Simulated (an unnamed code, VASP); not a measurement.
C8N in VASP and in the unnamed code

The input INCAR:

```
SYSTEM = C8N
  ALGO = Normal
  DIPOL = 0.5 0.5 0.311
  EDIFF = 1E-6
  ENCUT = 520
  GGA = PE
  IDIPOL = 3
  ISIF = 2
  ISMEAR = 0
  IVDW = 12
  LASPH = .True.
  LCHARG = .False.
  LDIPOL = .True.
  LREAL = Auto
  LWAVE = .False.
  NBANDS = 52
  NELM = 60
  PREC = Accurate
  SIGMA = 0.05
```

Contents of KPOINTS:

```
k-points
0
Gamma
  6 6 1
  0 0 0
```

POSCAR

```
C8N
1.0
    4.9298867130      0.0000000000      0.0000000000
   -0.0081547558      4.4132984516      0.0000000000
    0.0000000000      0.0000000000     23.6150337471
C N
16 2
Direct
    0.3745684085      0.7405378974      0.1693836241
    0.8745684085      0.7405378974      0.1693836241
    0.1243974091      0.6365956441      0.1924179608
    0.6243974091      0.6365956441      0.1924179608
    0.1240513173      0.4291046681      0.2385492690
    0.6240513173      0.4291046681      0.2385492690
    0.3738803179      0.3251624149      0.2615836057
    0.8738803179      0.3251624149      0.2615836057
    0.3735338584      0.1126520408      0.3077166148
    0.8735338584      0.1126520408      0.3077166148
    0.1233638388      0.0072945126      0.3296949545
    0.6233638388      0.0072945126      0.3296949545
    0.1229920122      0.7810454900      0.3756054437
    0.6229920122      0.7810454900      0.3756054437
    0.3728273188      0.6826774530      0.3944535437
    0.8728273188      0.6826774530      0.3944535437
    0.7478273188      1.4326774530      0.5087874900
    0.7478273188      1.4326774530      0.5553679867
```

Input for the unnamed code:

```yaml
crystal:
  lattice:
    - [4.929886713, 0.0, 0.0]
    - [-0.0081547558, 4.4132984516, 0.0]
    - [0.0, 0.0, 23.6150337471]
  atoms:
    - { symbol: C, position: [0.3745684085, 0.7405378974, 0.1693836241] }
    - { symbol: C, position: [0.8745684085, 0.7405378974, 0.1693836241] }
    - { symbol: C, position: [0.1243974091, 0.6365956441, 0.1924179608] }
    - { symbol: C, position: [0.6243974091, 0.6365956441, 0.1924179608] }
    - { symbol: C, position: [0.1240513173, 0.4291046681, 0.238549269] }
    - { symbol: C, position: [0.6240513173, 0.4291046681, 0.238549269] }
    - { symbol: C, position: [0.3738803179, 0.3251624149, 0.2615836057] }
    - { symbol: C, position: [0.8738803179, 0.3251624149, 0.2615836057] }
    - { symbol: C, position: [0.3735338584, 0.1126520408, 0.3077166148] }
    - { symbol: C, position: [0.8735338584, 0.1126520408, 0.3077166148] }
    - { symbol: C, position: [0.1233638388, 0.0072945126, 0.3296949545] }
    - { symbol: C, position: [0.6233638388, 0.0072945126, 0.3296949545] }
    - { symbol: C, position: [0.1229920122, 0.78104549, 0.3756054437] }
    - { symbol: C, position: [0.6229920122, 0.78104549, 0.3756054437] }
    - { symbol: C, position: [0.3728273188, 0.682677453, 0.3944535437] }
    - { symbol: C, position: [0.8728273188, 0.682677453, 0.3944535437] }
    - { symbol: "N", position: [0.7478273188, 1.432677453, 0.50878749] }
    - { symbol: "N", position: [0.7478273188, 1.432677453, 0.5553679867] }
basis:
  ecutwfc: 420
kpoints:
  mp_grid: { grid: [6, 6, 1] }
hamiltonian:
  xc: pbe
  pseudopotentials: { kind: paw, paw: { folder: soft_1 } }
  dispersion: d3bj
scf:
  occupations: { method: gaussian, width: 0.05 }
output:
  forces: true
  eigenvalues: true
efield:
  axis: 3
  dipole_correction: true
  ramp_width: 0.04
```

Alike in both runs: task single point; functional PBE; dispersion D3(BJ); k mesh 6 × 6 × 1; occupations gaussian, width 0.05 eV; no spin polarisation.

```csv
,VASP,unnamed code
version,VASP 6.6.1,unnamed code
potentials or method,"VASP PAW PBE potentials, release 64 (C, N)","scalar-relativistic, plane waves, PAW"
plane-wave cutoff (eV),520,420
valence electrons in the cell,74,74
```

```csv
,VASP,unnamed code,unnamed code less VASP
gap on the k mesh at the Fermi level (eV),none,none,-
rms of the force components (eV/Å),0.840,0.738,-0.1026
```

Atom by atom the forces differ by 0.346 eV/Å (rms over components). A gap of «none» marks a metal or a gap that the smearing closes.

Noted on VASP's run: the standard files for N, O and F lose accuracy on very short bonds.

Cost of the runs:

|  | VASP | unnamed code |
| --- | --- | --- |
| wall time | not given | 74 s |
| run on | 1 core | 1 thread |
| processor | Intel Xeon 6975P-C (Granite Rapids) | Arm Neoverse V2 |
| launch command | `mpirun -np 1 vasp_std > vasp.out` | `dft run input.yaml --threads 1 --pin off --max-ram 3072MiB --backend cpu --events-out ev --progress --plain --runs-dir out` |

Each run was timed once on a shared host, so it is rough. A time includes anything else that the run computed. The unnamed code was a development build.
